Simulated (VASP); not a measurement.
## B3Ru: single point with PBE

Crystal: B3Ru.

```
B Ru
1.0
     0.00000    2.55393    2.55393
     2.55393    0.00000    2.55393
     2.55393    2.55393    0.00000
B Ru
3 1
Cartesian
  1.2770 1.2770 1.2770
  3.8309 3.8309 3.8309
  2.5539 2.5539 2.5539
  0.0000 0.0000 0.0000
```

The cell was generated, and may not be a known phase.

```
Program             : VASP 6.6.1
Task                : single point
Functional          : PBE
Potentials or basis : VASP PAW PBE potentials, release 64 (B, Ru_pv)
Cutoff              : 500 eV
k mesh              : 6 × 6 × 6
Occupations         : gaussian, width 0.1 eV
Spin                : no spin polarisation
```

* Pressure: 0.0 GPa
* Band gap on the k mesh: zero (an odd number of electrons rules out a gap without spin polarisation)

Levels at points of the mesh, in eV from the Fermi level:
| k point | band 8 | band 9 | band 10 | band 11 | band 12 | band 13 | band 14 | band 15 | band 16 | band 17 |
| --- | --- | --- | --- | --- | --- | --- | --- | --- | --- | --- |
| (0.00, 0.00, 0.00) | -2.75 | -2.75 | -1.24 | -1.24 | -1.24 | -0.77 | 3.13 | 5.09 | 5.09 | 5.09 |
| (0.50, 0.00, 0.00) | -2.60 | -2.55 | -2.55 | -1.54 | -0.53 | -0.53 | 3.31 | 3.31 | 5.74 | 6.12 |
| (0.50, 0.50, 0.00) | -5.69 | -2.74 | -2.74 | -1.84 | -1.46 | 2.10 | 4.64 | 5.81 | 6.95 | 6.95 |

It took 7.7 s on 1 thread of Intel Xeon 8259CL (shared host), peak memory 0.16 GiB.

Caveat: an odd number of electrons without spin polarisation forces a metal; a magnetic or distorted state may lie lower.
